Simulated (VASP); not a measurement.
Here is a VASP 6.6.1 calculation.

Contents of INCAR:

```
SYSTEM = Al5Cu
PREC = Accurate
ENCUT = 520
EDIFF = 1E-6
ISMEAR = 0
SIGMA = 0.1
LREAL = .False.
LASPH = .True.
NELM = 100
ALGO = Fast
ISIF = 2
LWAVE = .False.
LCHARG = .False.
GGA = PE
NBANDS = 22
```

File KPOINTS:

```
regular mesh
0
Gamma
  18 18 4
  0 0 0
```

POSCAR

```
Al5Cu
1.0
    2.9478705347     -0.0000000299      0.0000000000
   -1.4739352414      2.5529307851      0.0000000000
    0.0000000000      0.0000000000     13.6901702266
Al Cu
5 1
Direct
    0.0000000000      0.0000000000      0.0000000000
    0.3333333333      0.6666666667      0.8234237236
    0.6666666667      0.3333333333      0.6482069626
    0.3333333333      0.6666666667      0.3517930374
    0.6666666667      0.3333333333      0.1765762764
    0.0000000000      0.0000000000      0.5000000000
```

Potentials or basis: VASP PAW PBE potentials, release 64 (Al, Cu).

The run is started by

```bash
$ cat potpaw_PBE.64/Al/POTCAR potpaw_PBE.64/Cu/POTCAR > POTCAR
$ mpirun -np 1 vasp_std > vasp.out
```

Question: What does it give for the band gap on the k mesh?

Answer: Zero (bands 13 and 14 overlap by 3.98 eV).

Question: Predict the largest force.

Answer: 0.024 eV/Å.

Question: What does it give for the pressure?

Answer: -6.4 GPa.

Forces on the atoms (eV/Å):
```
Al   0.000  0.000  0.000
Al   0.000  0.000  0.000
Al   0.000  0.000  0.024
Al   0.000  0.000 -0.024
Al   0.000  0.000  0.000
Cu   0.000  0.000  0.000
```

Caveat: the cell stands under tension.

Cost: the PBE single point behind this (6 atoms in its input) took 9 min of wall time on one MPI rank of virtual AMD Turin. The host was shared, so the time is rough.
